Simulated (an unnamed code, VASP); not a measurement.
## Cu in VASP and in the unnamed code

```
Cu
1.0
     2.53050    0.00000    0.00000
    -1.26525    2.19148    0.00000
     0.00000    0.00000    4.12986
Cu
2
Direct
  0.33333 0.66667 0.25000
  0.66667 0.33333 0.75000
```

Alike in both runs: task single point; functional r2SCAN; k mesh 30 × 30 × 16; occupations gaussian, width 0.15 eV; no spin polarisation.

|  | VASP | unnamed code |
| --- | --- | --- |
| version | VASP 6.6.1 | unnamed code |
| potentials or method | VASP PAW PBE potentials, release 64 (Cu) | scalar-relativistic, plane waves, PAW |
| plane-wave cutoff (eV) | 520 | 500 |
| valence electrons in the cell | 22 | 38 |

```tsv
	VASP	unnamed code	unnamed code less VASP
gap on the k mesh at the Fermi level (eV)	none	none	-
pressure (GPa)	0.8	0.0	-0.79
traceless stress, the component that is largest in VASP (GPa)	0.72	0.70	-0.023
```

VASP's potentials were made for PBE, not for r2SCAN. A gap of «none» marks a metal or a gap that the smearing closes. With one functional, cell and mesh, what is left measures potentials, basis and numerics. VASP's potentials hold 22 valence electrons a cell and the unnamed code's 38, so a difference there can come from the potentials and not from the codes.

Cost of the runs:

- unnamed code: 112 s of wall time on 1 thread of an Intel Xeon at 2.5 GHz (Skylake/Cascade Lake), started by `dft run input.yaml --threads 1 --pin off --max-ram 2560MiB --backend cpu --events-out ev --progress --plain --runs-dir out`.

Each run was timed once on a host shared with other jobs, which can slow it. A time includes anything else that the run computed. The unnamed code was a development build.
